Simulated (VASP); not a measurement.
Here is a VASP 6.6.1 calculation.

The input INCAR:

```
PREC     = Accurate       # precision mode
ENCUT    = 600            # plane-wave cutoff, eV
EDIFF    = 1E-7           # SCF threshold, eV
ISMEAR   = 0              # smearing method
SIGMA    = 0.15           # smearing width, eV
LREAL    = F              # projectors in reciprocal space
LASPH    = T              # aspherical terms in the spheres
NELM     = 120            # most SCF steps
ALGO     = Normal         # electronic algorithm
ISIF     = 3              # what is computed and relaxed
LWAVE    = F              # write WAVECAR
LCHARG   = F              # write CHGCAR
GGA      = PE             # functional
IBRION   = 2              # ionic algorithm
NSW      = 36             # ionic steps
EDIFFG   = -0.08          # ionic threshold
GGA_COMPAT= F            
NELMIN   = 4
```

The input KPOINTS:

```
regular mesh
0
Gamma
  3 3 2
```

POSCAR

```
Na3AlO3
1.0
    4.4666310300      0.0000000000      0.0000000000
   -2.2333155100      3.8682159400      0.0000000000
    0.0000000000      0.0000000000      6.8679894900
Na Al O
3 1 3
Direct
    0.3333333300      0.6666666700      0.2671472100
    0.6666666700      0.3333333300      0.2671472100
    0.0000000000      0.0000000000      0.8026193200
    0.0000000000      0.0000000000      0.3862507500
    0.5000000000      0.0000000000      0.6713577200
    0.0000000000      0.5000000000      0.6713577200
    0.5000000000      0.5000000000      0.6713577200
```

Potentials or basis: VASP PAW PBE potentials, release 64 (Na_pv, Al, O).

Launch:

```bash
$ cat potpaw_PBE.64/Na_pv/POTCAR potpaw_PBE.64/Al/POTCAR potpaw_PBE.64/O/POTCAR > POTCAR
$ mpirun -np 1 vasp_std > vasp.out
```

**Question.** Predict the relaxed volume.

**Answer.** 19.12 Å³/atom.

**Question.** What does it give for the relaxed cell?

**Answer.** a = 4.410 Å, b = 4.410 Å, c = 7.945 Å, α = 90.00°, β = 90.00°, γ = 120.00°.

**Question.** What does it give for the band gap on the k mesh?

**Answer.** 0.01 eV.

Stress tensor (GPa, compression positive):
```
-0.07  0.00  0.00
 0.00 -0.07  0.00
 0.00  0.00 -0.26
```

Caveat: the k points lie up to 0.55 Å⁻¹ apart in the final cell; the smearing spreads over this small gap; semilocal functionals underestimate gaps, and a narrow one can read as zero; a cell axis changed by over 15 % at a fixed basis, so the end point is rough. A k mesh can miss the band edges.

The PBE cell relaxation behind this (7 atoms in its input) took 11 min (wall time) on one MPI rank of Intel Xeon (Emerald Rapids). The host was shared, so the time is rough.
